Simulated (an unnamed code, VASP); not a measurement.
Two plane-wave programs on SnH2

INCAR

```
  PREC = Accurate
  ENCUT = 500
  EDIFF = 1E-7
  ISMEAR = 0
  SIGMA = 0.15
  LREAL = False
  LASPH = True
  NELM = 120
  ALGO = Normal
  ISIF = 3
  LWAVE = False
  LCHARG = False
  GGA = PE
  IBRION = 2
  NSW = 36
  EDIFFG = -0.08
  GGA_COMPAT = False
  NELMIN = 4
```

Contents of KPOINTS:

```
regular mesh
0
Gamma
  5 5 3
```

The input POSCAR:

```
SnH2
1.0
    3.0684201900      0.0000000000      0.0000000000
   -1.5342101000      2.6573298400      0.0000000000
    0.0000000000      0.0000000000      5.0014165600
Sn H
1 2
Direct
    0.0000000000      0.0000000000      0.0000000000
    0.3333333300      0.6666666700      0.2330000000
    0.6666666700      0.3333333300      0.7670000000
```

Input for the unnamed code:

```yaml
crystal:
  lattice:
    - [3.06842019, 0.0, 0.0]
    - [-1.5342101, 2.65732984, 0.0]
    - [0.0, 0.0, 5.00141656]
  atoms:
    - { symbol: Sn, position: [0.0, 0.0, 0.0] }
    - { symbol: H, position: [0.33333333, 0.66666667, 0.233] }
    - { symbol: H, position: [0.66666667, 0.33333333, 0.767] }
basis:
  ecutwfc: 420
kpoints:
  mp_grid: { grid: [5, 5, 3] }
hamiltonian:
  xc: pbe
scf:
  occupations: { method: gaussian, width: 0.15 }
  lower_state_search: "off"
output:
  forces: true
  stress: true
  eigenvalues: true
relax:
  adjacent_minimum: "off"
  f_tol: 0.08
  max_steps: 16
  cell: { stress_tol: 0.8 }
```

Change from the starting cell: species swapped into the Ni2H type (P-3m1, No. 164).

Alike in both runs: task relaxation of cell and atoms; functional PBE; k mesh 5 × 5 × 3; occupations gaussian, width 0.15 eV; no spin polarisation.

```csv
,VASP,unnamed code
version,VASP 6.6.1,unnamed code
potentials or method,"VASP PAW PBE potentials, release 64 (Sn_d, H), cutoff 500 eV","scalar-relativistic, plane waves, PAW"
valence electrons in the cell,16,16
```

The unnamed code gave:

```
gap on the k mesh at the Fermi level, each at its own relaxed structure (eV) : none
relaxed volume (Å³/atom)                                                     : 13.18
relaxed cell length with the largest relative difference (Å)                 : 3.575
```

Problem. Estimate VASP's values.

Solution. gap on the k mesh at the Fermi level, each at its own relaxed structure (eV): none; relaxed volume (Å³/atom): 13.31; relaxed cell length with the largest relative difference (Å): 3.609.

A gap of «none» marks a metal or a gap that the smearing closes.

The k mesh is coarse, so the values compare programs but aren't converged.

Run times:

- unnamed code: 6.4 s of wall time on 1 thread of an Arm Neoverse V1, started by `dft run input.yaml --threads 1 --pin off --max-ram 2560MiB --backend cpu --events-out ev --progress --plain --runs-dir out`.

Each run was timed once on a shared host, so it is rough. The unnamed code's time covers its whole relaxation, of 9 steps. The unnamed code was a development build.
